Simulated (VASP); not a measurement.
Input of a VASP 6.6.1 run:

Contents of INCAR:

```
SYSTEM = Al3C
PREC = Accurate ; ENCUT = 600
EDIFF = 1E-6 ; ISMEAR = 0
SIGMA = 0.1 ; LREAL = .False.
LASPH = .True. ; NELM = 120
ALGO = Normal ; ISIF = 2
LWAVE = .False. ; LCHARG = .False.
GGA = PE ; NBANDS = 14
GGA_COMPAT = .False.
```

Contents of KPOINTS:

```
regular mesh
0
Gamma
  14 14 14
  0 0 0
```

The input POSCAR:

```
Al3C
1.0
    0.0000000000      3.0601101830      3.0601101830
    3.0601101830      0.0000000000      3.0601101830
    3.0601101830      3.0601101830      0.0000000000
Al C
3 1
Direct
    0.5000000000      0.5000000000      0.5000000000
    0.2500000000      0.2500000000      0.2500000000
    0.7500000000      0.7500000000      0.7500000000
    0.0000000000      0.0000000000      0.0000000000
```

Potentials or basis: VASP PAW PBE potentials, release 64 (Al, C).

Run with:

```bash
$ cat potpaw_PBE.64/Al/POTCAR potpaw_PBE.64/C/POTCAR > POTCAR
$ mpirun -np 1 vasp_std > vasp.out
```

Problem. Estimate the pressure.

Solution. -0.1 GPa.

Problem. Predict the band gap on the k mesh.

Solution. Zero (an odd number of electrons rules out a gap without spin polarisation).

Cost: the PBE single point behind this (4 atoms in its input) took 32 s on one MPI rank of Intel Xeon 6975P-C (Granite Rapids). The host was shared, so the time is rough.
